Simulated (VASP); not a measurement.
Write the native input for VASP 6.6.1 that does the following.

```
Task                   : single point
Functional             : r2SCAN
Dispersion             : D3(BJ)
Potentials or basis    : VASP PAW PBE potentials, release 64 (Na_pv, H)
Cutoff                 : 520 eV
k mesh                 : 2 × 2 × 2
Occupations            : fermi-dirac, width 0.1 eV
Spin                   : no spin polarisation
Dipole correction      : no
Further INCAR settings : LREAL = Auto; ALGO = Normal; EDIFF = 1e-07; NBANDS = 70
```

Na16H (a cell with a defect):

```xyz
17
Lattice="8.4600 0.0000 0.0000 0.0000 8.4600 0.0000 0.0000 0.0000 8.4600" Properties=species:S:1:pos:R:3 pbc="T T T"
Na    0.1091   -0.1356    0.0002
Na    4.3723   -0.2147    0.1614
Na   -0.0154    4.3864   -0.2812
Na    0.0149   -0.0126    4.1470
Na    2.1174    2.1689    2.1142
Na    4.2246    4.2180    0.0153
Na    4.1273    0.1225    4.0145
Na    6.5050    2.2799    2.2823
Na   -0.1083    4.1019    4.3017
Na    2.0829    6.0774    1.8514
Na    2.0574    1.9213    6.3346
Na    4.0872    4.5198    4.2785
Na    6.2340    6.6063    2.2838
Na    6.3633    2.1575    6.2538
Na    2.1519    6.3362    6.4875
Na    6.4229    6.1661    6.5290
H     2.5585    2.7358    4.3480
```

These files were run (other wordings do the same):

POSCAR

```
Na16H
1.0
    8.4600000000      0.0000000000      0.0000000000
    0.0000000000      8.4600000000      0.0000000000
    0.0000000000      0.0000000000      8.4600000000
Na H
16 1
Direct
    0.0128959811     -0.0160283688      0.0000236407
    0.5168203310     -0.0253782506      0.0190780142
   -0.0018203310      0.5184869976     -0.0332387707
    0.0017612293     -0.0014893617      0.4901891253
    0.2502836879      0.2563711584      0.2499054374
    0.4993617021      0.4985815603      0.0018085106
    0.4878605201      0.0144799054      0.4745271868
    0.7689125296      0.2694917258      0.2697754137
   -0.0128014184      0.4848581560      0.5084751773
    0.2462056738      0.7183687943      0.2188416076
    0.2431914894      0.2271040189      0.7487706856
    0.4831205674      0.5342553191      0.5057328605
    0.7368794326      0.7808865248      0.2699527187
    0.7521631206      0.2550236407      0.7392198582
    0.2543617021      0.7489598109      0.7668439716
    0.7592080378      0.7288534279      0.7717494090
    0.3024231678      0.3233806147      0.5139479905
```

INCAR.step1

```
PREC = Accurate
ENCUT = 520
ISMEAR = -1
SIGMA = 0.1
LREAL = Auto
LASPH = True
NELM = 80
NBANDS = 70
GGA = PE
ALGO = Normal
EDIFF = 1E-4
LWAVE = True
LCHARG = False
```

INCAR.step2

```
PREC = Accurate
ENCUT = 520
EDIFF = 1E-7
ISMEAR = -1
SIGMA = 0.1
LREAL = Auto
LASPH = True
NELM = 80
ALGO = Normal
ISIF = 2
LWAVE = False
LCHARG = True
METAGGA = R2SCAN
LMIXTAU = True
IVDW = 12
VDW_S6 = 1.0
VDW_S8 = 0.78981345
VDW_A1 = 0.49484001
VDW_A2 = 5.73083694
LELF = True
LVHAR = True
NBANDS = 70
ISTART = 1
```

KPOINTS

```
regular mesh
0
Gamma
  2 2 2
```

Potentials or basis: VASP PAW PBE potentials, release 64 (Na_pv, H).

Run with:

```console
$ cat potpaw_PBE.64/Na_pv/POTCAR potpaw_PBE.64/H/POTCAR > POTCAR
$ cp INCAR.step1 INCAR
$ mpirun -np 1 vasp_std > vasp.out
$ cp INCAR.step2 INCAR
$ mpirun -np 1 vasp_std > vasp.out
```

Results of the run:

```
Pressure                   : -0.2 GPa
Largest force              : 0.392 eV/Å
Band gap on the k mesh     : zero (an odd number of electrons rules out a gap without spin polarisation)
Dispersion energy per atom : -0.068 eV
```

Caveat: the k points lie up to 0.37 Å⁻¹ apart, too coarse for converged energies and pressures of a metal; the PAW data sets were made with another functional, which shifts forces and pressure a little.

Wall time 20 min on 1 thread of Oxide Virtual Turin-like Processor, on a shared host, peak memory 0.72 GiB.
